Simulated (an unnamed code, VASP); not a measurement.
# TiWN2: VASP beside the unnamed code

```xyz
8
Lattice="2.8687 -0.0003 0.0006 -0.0005 4.9708 -0.0005 0.0013 -0.0006 5.6230" Properties=species:S:1:pos:R:3 pbc="T T T"
Ti    0.0003    1.6572    2.8114
Ti    1.4345    4.1425    2.8113
W    -0.0001    1.6565   -0.0001
W     1.4340    4.1418   -0.0001
N     1.4354    2.4846    4.2641
N     0.0013   -0.0007    4.2640
N     1.4341    2.4852    1.3590
N     0.0000   -0.0001    1.3590
```

Change from the starting cell: cell x2, atoms moved at random (sigma 0.05 Å) and cell strained at random (1.5 %), then relaxed without symmetry.

Alike in both runs: functional PBE; k mesh 8 × 4 × 4; occupations gaussian, width 0.2 eV; no spin polarisation.

The unnamed code relaxed the structure, and its values are those at the end. VASP's run is a single point on that final structure, the one shown.

```csv
,VASP,unnamed code
version,VASP 6.6.1,unnamed code
potentials or method,"VASP PAW PBE potentials, release 64 (Ti_sv, W_sv, N), cutoff 520 eV","scalar-relativistic, plane waves, PAW"
valence electrons in the cell,72,72
```

|  | VASP | unnamed code | unnamed code less VASP |
| --- | --- | --- | --- |
| gap on the k mesh at the Fermi level (eV) | none | none | - |
| pressure (GPa) | 1.0 | 0.0 | -1.03 |
| rms of the force components (eV/Å) | 0.034 | 0.009 | -0.0251 |

A gap of «none» marks a metal or a gap that the smearing closes. With one functional, cell and mesh, what is left measures potentials, basis and numerics.

Neither program's run includes spin-orbit coupling.

Run times:

|  | VASP | unnamed code |
| --- | --- | --- |
| wall time | not given | 108 s |
| run on | 1 core | 1 thread |
| processor | Intel Xeon 6975P-C (Granite Rapids) | Intel Xeon at 2.7 GHz |
| launch command | `mpirun -np 1 vasp_std > vasp.out` | `dft run input.yaml --threads 1 --pin off --max-ram 2560MiB --backend cpu --events-out ev --progress --plain --runs-dir out` |

Each run was timed once on a shared host, so it is rough. The unnamed code's time covers its whole relaxation, of 5 steps. The unnamed code was a development build.
